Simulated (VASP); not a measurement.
Write the native input for VASP 6.6.1 that does the following.

| Quantity | Value |
| --- | --- |
| Task | single point |
| Functional | HSE06 |
| Potentials or basis | VASP PAW PBE potentials, release 64 (Zn) |
| Cutoff | 520 eV |
| k mesh | 8 × 8 × 8 |
| Occupations | fermi-dirac, width 0.05 eV |
| Spin | no spin polarisation |
| Dipole correction | no |
| Grid for exact exchange (PRECFOCK) | Normal |
| Further INCAR settings | ALGO = Normal; EDIFF = 1e-06; NBANDS = 12 |
| Share of exact exchange | 0.25 |
| Screening parameter | 0.2079 1/Å |

Zn:

```xyz
1
Lattice="0.0000 1.9516 1.9516 1.9516 0.0000 1.9516 1.9516 1.9516 0.0000" Properties=species:S:1:pos:R:3 pbc="T T T"
Zn    0.0000    0.0000    0.0000
```

This isn't the form of Zn at room conditions, which is hcp.

These files were run (other wordings do the same):

POSCAR

```
Zn
1.0
    0.0000000000      1.9515891866      1.9515891866
    1.9515891866      0.0000000000      1.9515891866
    1.9515891866      1.9515891866      0.0000000000
Zn
1
Direct
    0.0000000000      0.0000000000      0.0000000000
```

INCAR.step1

```
SYSTEM = Zn
  ALGO = Normal
  EDIFF = 1E-5
  ENCUT = 520
  GGA = PE
  ISIF = 2
  ISMEAR = -1
  LASPH = .True.
  LCHARG = .False.
  LREAL = .False.
  LWAVE = .True.
  NBANDS = 12
  NELM = 60
  PREC = Accurate
  SIGMA = 0.05
```

INCAR.step2

```
SYSTEM = Zn
  ALGO = Normal
  EDIFF = 1E-6
  ENCUT = 520
  GGA = PE
  HFSCREEN = 0.2079
  ISIF = 2
  ISMEAR = -1
  ISTART = 1
  LASPH = .True.
  LCHARG = .False.
  LHFCALC = .True.
  LREAL = .False.
  LWAVE = .False.
  NBANDS = 12
  NELM = 60
  PREC = Accurate
  PRECFOCK = Normal
  SIGMA = 0.05
```

KPOINTS

```
k-points
0
Gamma
  8 8 8
  0 0 0
```

Potentials or basis: VASP PAW PBE potentials, release 64 (Zn).

Run with:

```sh
$ cat potpaw_PBE.64/Zn/POTCAR > POTCAR
$ cp INCAR.step1 INCAR
$ mpirun -np 1 vasp_std > vasp.out
$ cp INCAR.step2 INCAR
$ mpirun -np 1 vasp_std > vasp.out
```

Results of the run:

```
Pressure               : 2.0 GPa
Band gap on the k mesh : zero (bands 6 and 7 overlap by 3.91 eV)
```

Caveat: the PAW data sets were made with another functional, which shifts forces and pressure a little.

Wall time 13 min on 1 thread of Intel(R) Xeon(R) 6975P-C (Granite Rapids), with other jobs on the host, peak memory 0.25 GiB.
